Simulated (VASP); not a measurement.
# Pd (Fm-3m) in VASP: a series of runs

Pd is run at these levels: PBEsol; tasks: single point, relaxation of cell and atoms.

Program: VASP 6.6.1. These are calculated values, not measurements. Logs are shortened: lines on timing, memory, paths and dates and some standing lists are left out, and cuts for length are marked.

## (1) The cell of the first run

The structure is cubic, space group Fm-3m (No. 225). Conventional cell: a = 3.443 Å, b = 3.443 Å, c = 3.443 Å, α = 90.00°, β = 90.00°, γ = 90.00°. Pd (site symmetry m-3m) has 12 Pd at 2.43 Å within 3.2 Å.

## (2) Single point, PBEsol (10.20 Å³/atom)

Contents of INCAR:

```
PREC = Accurate
ENCUT = 500
EDIFF = 1E-6
ISMEAR = -1
SIGMA = 0.05
LREAL = F
LASPH = T
NELM = 120
ALGO = Normal
ISIF = 2
LWAVE = F
LCHARG = F
GGA = PS
NBANDS = 11
GGA_COMPAT = F
```

Contents of KPOINTS:

```
Automatic mesh
0
Gamma
  19 19 19
```

Contents of POSCAR:

```
Pd
1.0
    0.0000000000      1.7212945332      1.7212945332
    1.7212945332      0.0000000000      1.7212945332
    1.7212945332      1.7212945332      0.0000000000
Pd
1
Direct
    0.0000000000      0.0000000000      0.0000000000
```

Potentials or basis: VASP PAW PBE potentials, release 64 (Pd).

Started as:

```console
$ cat potpaw_PBE.64/Pd/POTCAR > POTCAR
$ mpirun -np 1 vasp_std > vasp.out
```

OUTCAR:

```text
PREC = Accurate
   ENCUT = 500
   EDIFF = 1E-6
   ISMEAR = -1
   LREAL = F
   LASPH = T
   NELM = 120
   ISIF = 2
   GGA = PS

 ion  position               nearest neighbor table
   1  0.000  0.000  0.000-

  LATTYP: Found a face centered cubic cell.
 ALAT       =     3.4425890664

  Lattice vectors:

 A1 = (   0.0000000000,   1.7212945332,   1.7212945332)
 A2 = (   1.7212945332,   0.0000000000,   1.7212945332)
 A3 = (   1.7212945332,   1.7212945332,   0.0000000000)

Analysis of symmetry for initial positions (statically):
=====================================================================
 Subroutine PRICEL returns:
 Original cell was already a primitive cell.

 Routine SETGRP: Setting up the symmetry group for a
 face centered cubic supercell.

 Subroutine GETGRP returns: Found 48 space group operations
 (whereof 48 operations were pure point group operations)
 out of a pool of 48 trial point group operations.

The static configuration has the point symmetry O_h .

Analysis of symmetry for dynamics (positions and initial velocities):
=====================================================================
 Subroutine PRICEL returns:
 Original cell was already a primitive cell.

 Routine SETGRP: Setting up the symmetry group for a
 face centered cubic supercell.

 Subroutine GETGRP returns: Found 48 space group operations
 (whereof 48 operations were pure point group operations)
 out of a pool of 48 trial point group operations.

The dynamic configuration has the point symmetry O_h .

 Subroutine INISYM returns: Found 48 space group operations
 (whereof 48 operations are pure point group operations),
 and found     1 'primitive' translations

----------------------------------------------------------------------------------------

                                     Primitive cell

  volume of cell :      10.1999

  direct lattice vectors                    reciprocal lattice vectors
     0.000000000  1.721294533  1.721294533    -0.290479050  0.290479050  0.290479050
     1.721294533  0.000000000  1.721294533     0.290479050 -0.290479050  0.290479050
     1.721294533  1.721294533  0.000000000     0.290479050  0.290479050 -0.290479050

  length of vectors
     2.434278074  2.434278074  2.434278074     0.503124472  0.503124472  0.503124472

  position of ions in fractional coordinates (direct lattice)
     0.000000000  0.000000000  0.000000000

  ion indices of the primitive-cell ions
   primitive index   ion index
                 1           1

----------------------------------------------------------------------------------------

 KPOINTS: Automatic mesh

Automatic generation of k-mesh.
 Grid dimensions read from file:
 generate k-points for:   19   19   19

 Generating k-lattice:

  Cartesian coordinates                     Fractional coordinates (reciprocal lattice)
    -0.015288371  0.015288371  0.015288371     0.052631579  0.000000000  0.000000000
     0.015288371 -0.015288371  0.015288371     0.000000000  0.052631579  0.000000000
     0.015288371  0.015288371 -0.015288371     0.000000000  0.000000000  0.052631579

  Length of vectors
     0.026480235  0.026480235  0.026480235

  Shift w.r.t. Gamma in fractional coordinates (k-lattice)
     0.000000000  0.000000000  0.000000000

 Subroutine IBZKPT returns following result:
 ===========================================

 Found    220 irreducible k-points:

 Following reciprocal coordinates:
            Coordinates               Weight
  0.000000  0.000000  0.000000      1.000000
  0.052632  0.000000  0.000000      8.000000
  0.105263  0.000000  0.000000      8.000000
  0.157895  0.000000  0.000000      8.000000
  0.210526  0.000000  0.000000      8.000000
  0.263158  0.000000  0.000000      8.000000
[... 16 lines left out ...]
 -0.315789  0.052632  0.000000     24.000000
 -0.263158  0.052632  0.000000     24.000000
 [... further k-points ...]
   k-points           NKPTS =    220   k-points in BZ     NKDIM =    220   number of bands    NBANDS=     11
   number of dos      NEDOS =    301   number of ions     NIONS =      1
   total plane-waves  NPLWV =   5832
   dimension x,y,z NGX =    18 NGY =   18 NGZ =   18
   dimension x,y,z NGXF=    36 NGYF=   36 NGZF=   36
   ions per type =               1
   NGX,Y,Z   is equivalent  to a cutoff of  12.29, 12.29, 12.29 a.u.
   NGXF,Y,Z  is equivalent  to a cutoff of  24.59, 24.59, 24.59 a.u.
 SYSTEM =  unknown system
   PREC   = accura    normal or accurate (medium, high low for compatibility)
   ISTART =      0    job   : 0-new  1-cont  2-samecut
   ICHARG =      2    charge: 1-file 2-atom 10-const
   ISPIN  =      1    spin polarized calculation?
   LNONCOLLINEAR =      F non collinear calculations
   LSORBIT =      F    spin-orbit coupling
   LASPH  =      T    aspherical Exc in radial PAW
   ENCUT  =  500.0 eV  36.75 Ry    6.06 a.u.   4.44  4.44  4.44*2*pi/ulx,y,z
   NELM   =    120;   NELMIN=  2; NELMDL= -5     # of ELM steps
   EDIFF  = 0.1E-05   stopping-criterion for ELM
   LREAL  =      F    real-space projection
   EDIFFG = 0.1E-04   stopping-criterion for IOM
   NSW    =      0    number of steps for IOM
   IBRION =     -1    ionic relax: 0-MD 1-quasi-New 2-CG
   NFREE  =      0    steps in history (QN), initial steepest desc. (CG)
   ISIF   =      2    stress and relaxation
   ISYM   =      2    0-nonsym 1-usesym 2-fastsym
   POTIM  = 0.5000    time-step for ionic-motion
   TEBEG  =    0.0;   TEEND  =   0.0 temperature during run
   PSTRESS=    0.0 pullay stress
   NELECT =      10.0000    total number of electrons
   NUPDOWN=      -1.0000    fix difference up-down
   EMIN   =  10.00;   EMAX   =-10.00  energy-range for DOS
   EFERMI =   0.00;   METHOD = LEGACY
   ISMEAR =    -1;   SIGMA  =   0.05  broadening in eV -4-tet -1-fermi 0-gaus
   EFERMI_NEDOS =   21; number of points for ismear=-14 and -15
   IALGO  =     38    algorithm
   IMIX   =      4    mixing-type and parameters
     AMIX     =   0.40;   BMIX     =  1.00
     AMIX_MAG =   1.60;   BMIX_MAG =  1.00
  volume/ion in A,a.u.               =      10.20        68.83
  Fermi-wavevector in a.u.,A,eV,Ry     =   1.626334  3.073325 35.986880  2.644961
  Thomas-Fermi vector in A             =   2.719310
   LORBIT       =      0    0 simple, 1 ext, 2 COOP (PROOUT), +10 PAW based schemes
   GGA     = PS    functional components
   LHFCALC =     F    Hartree Fock is set to
   AEXX    =    0.0000 exact exchange contribution
   IVDW    =     0    specifies the selected vdW correction
   LEPSILON=     F    determine dielectric tensor
   LRPA    =     F    only Hartree local field effects (RPA)
 non-spin polarized calculation
  energy-cutoff  :      500.00
  volume of cell :       10.20
 maximum number of plane-waves:       271
 NGX is ok and might be reduce to    18

 number of electron      10.0000004 magnetization

 Free energy of the ion-electron system (eV)
  ---------------------------------------------------
  ext. energy  EPLUGINS =         0.00000000
  ---------------------------------------------------
  free energy    TOTEN  =        -4.22012868 eV

  energy without entropy =       -4.20648786  energy(sigma->0) =       -4.21330827

 E-fermi :  17.4287     XC(G=0): -15.7928

 val. band max:       17.4178297472   @ k =   0.4211   0.3684   0.0000
 cond. band min:      17.4393777824   @ k =  -0.2632   0.4211   0.1579
 fundamental gap:      0.0215480353
 Fermi energy:        17.4286638890

 k-point     1 :       0.0000    0.0000    0.0000
  band No.  band energies     occupation
      1       6.8728      2.00000
      2      12.2429      2.00000
      3      12.2429      2.00000
      4      12.2429      2.00000
      5      15.1997      2.00000
      6      15.1997      2.00000
      7      33.7619      0.00000
      8      40.8293      0.00000
      9      40.8293      0.00000
     10      40.8293      0.00000
     11      41.8657      0.00000

 k-point     2 :       0.0526    0.0000    0.0000
  band No.  band energies     occupation
      1       7.0168      2.00000
      2      12.1709      2.00000
      3      12.3038      2.00000
      4      12.3038      2.00000
      5      15.1606      2.00000
      6      15.1606      2.00000
      7      34.0036      0.00000
      8      40.0953      0.00000
      9      41.0632      0.00000
     10      41.0632      0.00000
     11      41.8793      0.00000

 k-point     3 :       0.1053    0.0000    0.0000
  band No.  band energies     occupation
      1       7.4258      2.00000
      2      11.9925      2.00000
      3      12.4656      2.00000
      4      12.4656      2.00000
      5      15.0714      2.00000
      6      15.0714      2.00000
      7      34.6724      0.00000
      8      38.5721      0.00000
      9      41.7475      0.00000
     10      41.7475      0.00000
     11      41.8855      0.00000

 k-point     4 :       0.1579    0.0000    0.0000
  band No.  band energies     occupation
      1       8.0135      2.00000
      2      11.8289      2.00000
      3      12.6577      2.00000
      4      12.6577      2.00000
      5      15.0198      2.00000
      6      15.0198      2.00000
      7      35.5620      0.00000
      8      36.9450      0.00000
      9      41.8844      0.00000
     10      42.8309      0.00000
     11      42.8309      0.00000

 k-point     5 :       0.2105    0.0000    0.0000
  band No.  band energies     occupation
      1       8.5744      2.00000
      2      11.9191      2.00000
      3      12.7621      2.00000
      4      12.7621      2.00000
      5      15.1395      2.00000
      6      15.1395      2.00000
      7      35.2067      0.00000
      8      36.5243      0.00000
      9      41.8805      0.00000
     10      44.2294      0.00000
     11      44.2294      0.00000
[... 211 lines left out ...]
 k-point    21 :      -0.4211    0.0526    0.0000
  band No.  band energies     occupation
      1       8.5073      2.00000
      2      12.0766      2.00000
      3      12.2466      2.00000
      4      15.8620      2.00000
      5      17.0432      1.99910
      6      18.4830      0.00000
      7      29.0859      0.00000
      8      33.8157      0.00000
      9      41.3458      0.00000
     10      41.9233      0.00000
     11      42.3192      0.00000

 k-point    22 :      -0.3684    0.0526    0.0000
  band No.  band energies     occupation
      1       8.6523      2.00000
      2      12.2268      2.00000
      3      12.3659      2.00000
      4      14.9944      2.00000
      5      16.5089      2.00000
      6      17.7529      0.00305
      7      30.4476      0.00000
      8      34.5261      0.00000
      9      41.8453      0.00000
     10      42.1499      0.00000
     11      43.6582      0.00000

 k-point    23 :      -0.3158    0.0526    0.0000
  band No.  band energies     occupation
      1       8.8370      2.00000
      2      12.4201      2.00000
      3      12.5447      2.00000
      4      13.8133      2.00000
      5      15.8729      2.00000
      6      16.9914      1.99968
      7      31.9579      0.00000
      8      35.5873      0.00000
      9      41.8819      0.00000
     10      43.2467      0.00000
     11      45.4365      0.00000

 k-point    24 :      -0.2632    0.0526    0.0000
  band No.  band energies     occupation
      1       8.9615      2.00000
      2      12.4785      2.00000
      3      12.7362      2.00000
      4      12.8084      2.00000
      5      15.2619      2.00000
      6      16.2912      2.00000
      7      33.4141      0.00000
      8      36.5710      0.00000
      9      41.8773      0.00000
     10      44.2892      0.00000
     11      45.4899      0.00000

 [... further k-points ...]

------------------------ aborting loop because EDIFF is reached ----------------------------------------

  FORCE on cell =-STRESS in cart. coord.  units (eV):
  Direction    XX          YY          ZZ          XY          YZ          ZX
  --------------------------------------------------------------------------------------
  -------------------------------------------------------------------------------------
  Total       11.8183080     11.8183080     11.8183080     -0.0000000      0.0000000      0.0000000
  in kB     1856.3947101   1856.3947101   1856.3947101     -0.0000000      0.0000000      0.0000000
  external PRESSURE =    1856.3947101 kB  Pullay stress =       0.0000000 kB

 VOLUME and BASIS-vectors are now :
 -----------------------------------------------------------------------------
  energy-cutoff  :      500.00
  volume of cell :       10.20
      direct lattice vectors                 reciprocal lattice vectors
     0.000000000  1.721294533  1.721294533    -0.290479050  0.290479050  0.290479050
     1.721294533  0.000000000  1.721294533     0.290479050 -0.290479050  0.290479050
     1.721294533  1.721294533  0.000000000     0.290479050  0.290479050 -0.290479050

 POSITION                                       TOTAL-FORCE (eV/Angst)
 -----------------------------------------------------------------------------------
      0.00000      0.00000      0.00000         0.000000      0.000000     -0.000000
 -----------------------------------------------------------------------------------
    total drift:                                0.000000     -0.000000     -0.000000

  FREE ENERGIE OF THE ION-ELECTRON SYSTEM (eV)
  ---------------------------------------------------
  free  energy   TOTEN  =        -4.2201286827 eV

  energy  without entropy=       -4.2064878564  energy(sigma->0) =       -4.21330827
```

Run time: 20 s. Hardware: 1 thread of Intel Xeon 8259CL, shared host; peak memory 0.13 GiB.

Results:

```yaml
Free_energy: -4.2201 eV
Pressure: 185.6 GPa
Band_gap_on_the_k_mesh: zero (bands 5 and 6 overlap by 2.96 eV)
```

Caveat: the cell stands under pressure; the PAW data sets were made with another functional, which shifts forces and pressure a little.

## (3) Single point, PBEsol

This run uses another cell than the first one, of 10.15 Å³/atom.

Contents of INCAR:

```
SYSTEM = Pd
ALGO = Normal
EDIFF = 1E-6
ENCUT = 500
GGA = PS
GGA_COMPAT = .FALSE.
ISIF = 2
ISMEAR = -1
LASPH = .TRUE.
LCHARG = .FALSE.
LREAL = .FALSE.
LWAVE = .FALSE.
NBANDS = 11
NELM = 120
PREC = Accurate
SIGMA = 0.05
```

Contents of KPOINTS:

```
k-points
0
G
  19 19 19
  0 0 0
```

Contents of POSCAR:

```
Pd
1.0
    0.0000000000      1.7187366979      1.7187366979
    1.7187366979      0.0000000000      1.7187366979
    1.7187366979      1.7187366979      0.0000000000
Pd
1
Direct
    0.0000000000      0.0000000000      0.0000000000
```

Potentials or basis: VASP PAW PBE potentials, release 64 (Pd).

Started as:

```console
$ cat potpaw_PBE.64/Pd/POTCAR > POTCAR
$ mpirun -np 1 vasp_std > vasp.out
```

It used 12 s of CPU time on 1 thread of Intel Xeon 8259CL (shared host).

The run converged. Its results:

```
Free energy            : -4.1669 eV
Pressure               : 190.2 GPa
Band gap on the k mesh : zero (bands 5 and 6 overlap by 2.98 eV)
```

Levels at points of the mesh, in eV from the Fermi level:
| k point | band 2 | band 3 | band 4 | band 5 | band 6 | band 7 | band 8 | band 9 |
| --- | --- | --- | --- | --- | --- | --- | --- | --- |
| (0.00, 0.00, 0.00) | -5.22 | -5.22 | -5.22 | -2.24 | -2.24 | 16.31 | 23.41 | 23.41 |

Caveat: the cell stands under pressure; the PAW data sets were made with another functional, which shifts forces and pressure a little.

(Continued in part 2 of 3.)

The gap in the log of VASP goes by the Fermi energy; the results here count the filled bands.